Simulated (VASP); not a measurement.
# Sn (Fd-3m) in VASP: a series of runs

Aim: see how the results for Sn move with the level of theory and the settings. Levels: LDA, PBEsol, r2SCAN+D3(BJ). Tasks: single point.

Everything below comes from runs of VASP 6.6.1. Logs are shortened: lines on timing, memory, paths and dates and some standing lists are left out, and cuts for length are marked.

## (1) The cell of the first run

It takes space group Fd-3m (No. 227, cubic). Conventional cell: a = 6.475 Å, b = 6.475 Å, c = 6.475 Å, α = 90.00°, β = 90.00°, γ = 90.00°. Within 3.7 Å of Sn (site symmetry -43m) lie 4 Sn at 2.80 Å.

This isn't the form of Sn at room conditions, which is tetragonal (white tin).

## (2) Single point, LDA

The input, INCAR:

```
ALGO     = Fast           # electronic algorithm
EDIFF    = 1E-6           # SCF threshold, eV
ENCUT    = 520            # plane-wave cutoff, eV
GGA      = CA             # functional
ISIF     = 2              # what is computed and relaxed
ISMEAR   = -1             # smearing method
LASPH    = T              # aspherical terms in the spheres
LCHARG   = T              # write CHGCAR
LELF     = T              # ELF
LREAL    = F              # projectors in reciprocal space
LVHAR    = T            
LWAVE    = F              # write WAVECAR
NBANDS   = 21             # bands
NELM     = 100            # most SCF steps
PREC     = Accurate       # precision mode
SIGMA    = 0.05           # smearing width, eV
```

The input, KPOINTS:

```
k-points
0
Gamma
  7 7 7
```

The input, POSCAR:

```
Sn
1.0
    0.0000000000      3.2373283262      3.2373283262
    3.2373283262      0.0000000000      3.2373283262
    3.2373283262      3.2373283262      0.0000000000
Sn
2
Direct
    0.7500000000      0.7500000000      0.7500000000
    0.5000000000      0.5000000000      0.5000000000
```

Potentials or basis: VASP PAW LDA potentials, release 64 (Sn_d).

Run with:

```sh
$ cat potpaw_LDA.64/Sn_d/POTCAR > POTCAR
$ mpirun -np 1 vasp_std > vasp.out
```

OUTCAR:

```text
EDIFF = 1E-6
   ENCUT = 520
   GGA = CA
   ISIF = 2
   ISMEAR = -1
   LASPH = T
   LREAL = F
   NELM = 100
   PREC = Accurate

 ion  position               nearest neighbor table
   1  0.750  0.750  0.750-   2 2.80   2 2.80   2 2.80   2 2.80
   2  0.500  0.500  0.500-   1 2.80   1 2.80   1 2.80   1 2.80

  LATTYP: Found a face centered cubic cell.
 ALAT       =     6.4746566524

  Lattice vectors:

 A1 = (   0.0000000000,   3.2373283262,   3.2373283262)
 A2 = (   3.2373283262,   0.0000000000,   3.2373283262)
 A3 = (   3.2373283262,   3.2373283262,   0.0000000000)

Analysis of symmetry for initial positions (statically):
=====================================================================
 Subroutine PRICEL returns:
 Original cell was already a primitive cell.

 Routine SETGRP: Setting up the symmetry group for a
 face centered cubic supercell.

 Subroutine GETGRP returns: Found 48 space group operations
 (whereof 24 operations were pure point group operations)
 out of a pool of 48 trial point group operations.

The static configuration has the point symmetry T_d .
 The point group associated with its full space group is O_h .

Analysis of symmetry for dynamics (positions and initial velocities):
=====================================================================
 Subroutine PRICEL returns:
 Original cell was already a primitive cell.

 Routine SETGRP: Setting up the symmetry group for a
 face centered cubic supercell.

 Subroutine GETGRP returns: Found 48 space group operations
 (whereof 24 operations were pure point group operations)
 out of a pool of 48 trial point group operations.

The dynamic configuration has the point symmetry T_d .
 The point group associated with its full space group is O_h .

 Subroutine INISYM returns: Found 48 space group operations
 (whereof 24 operations are pure point group operations),
 and found     1 'primitive' translations

----------------------------------------------------------------------------------------

                                     Primitive cell

  volume of cell :      67.8563

  direct lattice vectors                    reciprocal lattice vectors
     0.000000000  3.237328326  3.237328326    -0.154448344  0.154448344  0.154448344
     3.237328326  0.000000000  3.237328326     0.154448344 -0.154448344  0.154448344
     3.237328326  3.237328326  0.000000000     0.154448344  0.154448344 -0.154448344

  length of vectors
     4.578273625  4.578273625  4.578273625     0.267512380  0.267512380  0.267512380

  position of ions in fractional coordinates (direct lattice)
     0.750000000  0.750000000  0.750000000
     0.500000000  0.500000000  0.500000000

  ion indices of the primitive-cell ions
   primitive index   ion index
                 1           1
                 2           2

----------------------------------------------------------------------------------------

 KPOINTS: k-points

Automatic generation of k-mesh.
 Grid dimensions read from file:
 generate k-points for:    7    7    7

 Generating k-lattice:

  Cartesian coordinates                     Fractional coordinates (reciprocal lattice)
    -0.022064049  0.022064049  0.022064049     0.142857143  0.000000000  0.000000000
     0.022064049 -0.022064049  0.022064049     0.000000000  0.142857143  0.000000000
     0.022064049  0.022064049 -0.022064049     0.000000000  0.000000000  0.142857143

  Length of vectors
     0.038216054  0.038216054  0.038216054

  Shift w.r.t. Gamma in fractional coordinates (k-lattice)
     0.000000000  0.000000000  0.000000000

 Subroutine IBZKPT returns following result:
 ===========================================

 Found     20 irreducible k-points:

 Following reciprocal coordinates:
            Coordinates               Weight
  0.000000  0.000000  0.000000      1.000000
  0.142857  0.000000  0.000000      8.000000
  0.285714  0.000000  0.000000      8.000000
  0.428571  0.000000  0.000000      8.000000
  0.142857  0.142857  0.000000      6.000000
  0.285714  0.142857  0.000000     24.000000
[... 12 lines left out ...]
 -0.428571  0.428571  0.142857     24.000000
 -0.285714  0.428571  0.142857     24.000000
   k-points           NKPTS =     20   k-points in BZ     NKDIM =     20   number of bands    NBANDS=     21
   number of dos      NEDOS =    301   number of ions     NIONS =      2
   total plane-waves  NPLWV =  46656
   dimension x,y,z NGX =    36 NGY =   36 NGZ =   36
   dimension x,y,z NGXF=    72 NGYF=   72 NGZF=   72
   ions per type =               2
   NGX,Y,Z   is equivalent  to a cutoff of  13.07, 13.07, 13.07 a.u.
   NGXF,Y,Z  is equivalent  to a cutoff of  26.14, 26.14, 26.14 a.u.
 SYSTEM =  unknown system
   PREC   = accura    normal or accurate (medium, high low for compatibility)
   ISTART =      0    job   : 0-new  1-cont  2-samecut
   ICHARG =      2    charge: 1-file 2-atom 10-const
   ISPIN  =      1    spin polarized calculation?
   LNONCOLLINEAR =      F non collinear calculations
   LSORBIT =      F    spin-orbit coupling
   LASPH  =      T    aspherical Exc in radial PAW
   ENCUT  =  520.0 eV  38.22 Ry    6.18 a.u.   8.51  8.51  8.51*2*pi/ulx,y,z
   NELM   =    100;   NELMIN=  2; NELMDL= -5     # of ELM steps
   EDIFF  = 0.1E-05   stopping-criterion for ELM
   LREAL  =      F    real-space projection
   EDIFFG = 0.1E-04   stopping-criterion for IOM
   NSW    =      0    number of steps for IOM
   IBRION =     -1    ionic relax: 0-MD 1-quasi-New 2-CG
   NFREE  =      0    steps in history (QN), initial steepest desc. (CG)
   ISIF   =      2    stress and relaxation
   ISYM   =      2    0-nonsym 1-usesym 2-fastsym
   POTIM  = 0.5000    time-step for ionic-motion
   TEBEG  =    0.0;   TEEND  =   0.0 temperature during run
   PSTRESS=    0.0 pullay stress
   NELECT =      28.0000    total number of electrons
   NUPDOWN=      -1.0000    fix difference up-down
   EMIN   =  10.00;   EMAX   =-10.00  energy-range for DOS
   EFERMI =   0.00;   METHOD = LEGACY
   ISMEAR =    -1;   SIGMA  =   0.05  broadening in eV -4-tet -1-fermi 0-gaus
   EFERMI_NEDOS =   21; number of points for ismear=-14 and -15
   IALGO  =     68    algorithm
   IMIX   =      4    mixing-type and parameters
     AMIX     =   0.40;   BMIX     =  1.00
     AMIX_MAG =   1.60;   BMIX_MAG =  1.00
  volume/ion in A,a.u.               =      33.93       228.96
  Fermi-wavevector in a.u.,A,eV,Ry     =   1.218795  2.303189 20.210936  1.485462
  Thomas-Fermi vector in A             =   2.354069
   LORBIT       =      0    0 simple, 1 ext, 2 COOP (PROOUT), +10 PAW based schemes
   GGA     = CA    functional components
   LHFCALC =     F    Hartree Fock is set to
   AEXX    =    0.0000 exact exchange contribution
   IVDW    =     0    specifies the selected vdW correction
   LEPSILON=     F    determine dielectric tensor
   LRPA    =     F    only Hartree local field effects (RPA)
 non-spin polarized calculation
 RMM-DIIS sequential band-by-band and
  energy-cutoff  :      520.00
  volume of cell :       67.86
 maximum number of plane-waves:      1849
 NGX is ok and might be reduce to    36

 number of electron      28.0000006 magnetization

 Free energy of the ion-electron system (eV)
  ---------------------------------------------------
  ext. energy  EPLUGINS =         0.00000000
  ---------------------------------------------------
  free energy    TOTEN  =        -8.92574777 eV

  energy without entropy =       -8.92340973  energy(sigma->0) =       -8.92457875

 E-fermi :   5.3470     XC(G=0):  -9.2223

 val. band max:        5.1745406733   @ k =   0.1429   0.0000   0.0000
 cond. band min:       5.3877876570   @ k =   0.4286   0.0000   0.0000
 fundamental gap:      0.2132469837
 Fermi energy:         5.3469773960

 k-point     1 :       0.0000    0.0000    0.0000
  band No.  band energies     occupation
      1     -16.1824      2.00000
      2     -16.1824      2.00000
      3     -16.1824      2.00000
      4     -16.1200      2.00000
      5     -16.1200      2.00000
      6     -15.8020      2.00000
[... 13 lines left out ...]
     20      13.5011      0.00000
     21      13.5104      0.00000

 k-point     2 :       0.1429    0.0000    0.0000
  band No.  band energies     occupation
      1     -16.1959      2.00000
      2     -16.1959      2.00000
      3     -16.1775      2.00000
      4     -16.1008      2.00000
      5     -16.1008      2.00000
      6     -15.8277      2.00000
[... 13 lines left out ...]
     20      12.4683      0.00000
     21      12.4683      0.00000

 k-point     3 :       0.2857    0.0000    0.0000
  band No.  band energies     occupation
      1     -16.2118      2.00000
      2     -16.2118      2.00000
      3     -16.1660      2.00000
      4     -16.0732      2.00000
      5     -16.0732      2.00000
      6     -15.8513      2.00000
[... 13 lines left out ...]
     20      12.4805      0.00000
     21      12.4805      0.00000

 k-point     4 :       0.4286    0.0000    0.0000
  band No.  band energies     occupation
      1     -16.2189      2.00000
      2     -16.2189      2.00000
      3     -16.1563      2.00000
      4     -16.0592      2.00000
      5     -16.0592      2.00000
      6     -15.8616      2.00000
[... 13 lines left out ...]
     20      13.7261      0.00000
     21      13.7261      0.00000

 k-point     5 :       0.1429    0.1429    0.0000
  band No.  band energies     occupation
      1     -16.1937      2.00000
      2     -16.1937      2.00000
      3     -16.1910      2.00000
      4     -16.1034      2.00000
      5     -16.0796      2.00000
      6     -15.8667      2.00000
[... 13 lines left out ...]
     20      11.5606      0.00000
     21      13.7246      0.00000
[... 286 lines left out ...]
     20      13.6579      0.00000
     21      14.3868      0.00000

 k-point    18 :      -0.4286    0.2857    0.1429
  band No.  band energies     occupation
      1     -16.2505      2.00000
      2     -16.2356      2.00000
      3     -16.1048      2.00000
      4     -16.0280      2.00000
      5     -15.9956      2.00000
      6     -15.9475      2.00000
[... 13 lines left out ...]
     20      13.8446      0.00000
     21      14.5054      0.00000

 k-point    19 :      -0.4286    0.4286    0.1429
  band No.  band energies     occupation
      1     -16.2461      2.00000
      2     -16.2436      2.00000
      3     -16.0967      2.00000
      4     -16.0244      2.00000
      5     -15.9929      2.00000
      6     -15.9348      2.00000
[... 13 lines left out ...]
     20      14.4156      0.00000
     21      15.6871      0.00000

 k-point    20 :      -0.2857    0.4286    0.1429
  band No.  band energies     occupation
      1     -16.2576      2.00000
      2     -16.2446      2.00000
      3     -16.0720      2.00000
      4     -16.0019      2.00000
      5     -15.9823      2.00000
      6     -15.9490      2.00000
[... 13 lines left out ...]
     20      14.1765      0.00000
     21      15.8757      0.00000

------------------------ aborting loop because EDIFF is reached ----------------------------------------

  FORCE on cell =-STRESS in cart. coord.  units (eV):
  Direction    XX          YY          ZZ          XY          YZ          ZX
  --------------------------------------------------------------------------------------
  -------------------------------------------------------------------------------------
  Total       -0.0185705     -0.0185705     -0.0185705     -0.0000000      0.0000000     -0.0000000
  in kB       -0.4384752     -0.4384752     -0.4384752     -0.0000000      0.0000000     -0.0000000
  external PRESSURE =      -0.4384752 kB  Pullay stress =       0.0000000 kB

 VOLUME and BASIS-vectors are now :
 -----------------------------------------------------------------------------
  energy-cutoff  :      520.00
  volume of cell :       67.86
      direct lattice vectors                 reciprocal lattice vectors
     0.000000000  3.237328326  3.237328326    -0.154448344  0.154448344  0.154448344
     3.237328326  0.000000000  3.237328326     0.154448344 -0.154448344  0.154448344
     3.237328326  3.237328326  0.000000000     0.154448344  0.154448344 -0.154448344

 POSITION                                       TOTAL-FORCE (eV/Angst)
 -----------------------------------------------------------------------------------
      4.85599      4.85599      4.85599        -0.000000     -0.000000     -0.000000
      3.23733      3.23733      3.23733         0.000000      0.000000      0.000000
 -----------------------------------------------------------------------------------
    total drift:                                0.000000      0.000000      0.000000

  FREE ENERGIE OF THE ION-ELECTRON SYSTEM (eV)
  ---------------------------------------------------
  free  energy   TOTEN  =        -8.9257477652 eV

  energy  without entropy=       -8.9234097292  energy(sigma->0) =       -8.92457875
```

Run time: 21 s. Hardware: 1 thread of Intel Xeon Platinum 8488C (Sapphire Rapids), shared host; peak memory 0.17 GiB.

Results:

| Quantity | Value |
| --- | --- |
| Free energy | -8.9257 eV |
| Pressure | 0.0 GPa |
| Band gap on the k mesh | zero (bands 14 and 15 overlap by 0.14 eV) |

Caveat: spin-orbit coupling is left out, which moves the levels of the heavy elements.

## (3) Single point, PBEsol

This run uses another cell than the first one, of 34.99 Å³/atom.

The input, INCAR:

```
SYSTEM = Sn
ALGO = Normal
EDIFF = 1E-6
ENCUT = 520
GGA = PS
ISIF = 2
ISMEAR = -1
LASPH = .TRUE.
LCHARG = .FALSE.
LREAL = .FALSE.
LWAVE = .FALSE.
NBANDS = 21
NELM = 80
PREC = Accurate
SIGMA = 0.05
```

The input, KPOINTS:

```
k-points
0
G
  7 7 7
  0 0 0
```

The input, POSCAR:

```
Sn
1.0
    0.0000000000      3.2707334868      3.2707334868
    3.2707334868      0.0000000000      3.2707334868
    3.2707334868      3.2707334868      0.0000000000
Sn
2
Direct
    0.7500000000      0.7500000000      0.7500000000
    0.5000000000      0.5000000000      0.5000000000
```

Potentials or basis: VASP PAW PBE potentials, release 64 (Sn_d).

Run with:

```sh
$ cat potpaw_PBE.64/Sn_d/POTCAR > POTCAR
$ mpirun -np 1 vasp_std > vasp.out
```

It took 19 s on 1 thread of Intel Xeon Platinum 8488C (Sapphire Rapids), shared host; peak memory 0.2 GiB.

It converged, with:

- Free energy: -8.4492 eV
- Pressure: -0.1 GPa
- Band gap on the k mesh: zero (bands 14 and 15 overlap by 0.16 eV)

Levels at points of the mesh, in eV from the Fermi level:
```
           k point  band 11  band 12  band 13  band 14  band 15  band 16  band 17  band 18
(0.00, 0.00, 0.00)   -10.37    -0.75     0.19     0.19     0.19     2.25     2.25     2.25
```

Caveat: the PAW data sets were made with another functional, which shifts forces and pressure a little; spin-orbit coupling is left out, which moves the levels of the heavy elements.

[end of part 1 of 2]

The gap in the log of VASP goes by the Fermi energy; the results here count the filled bands.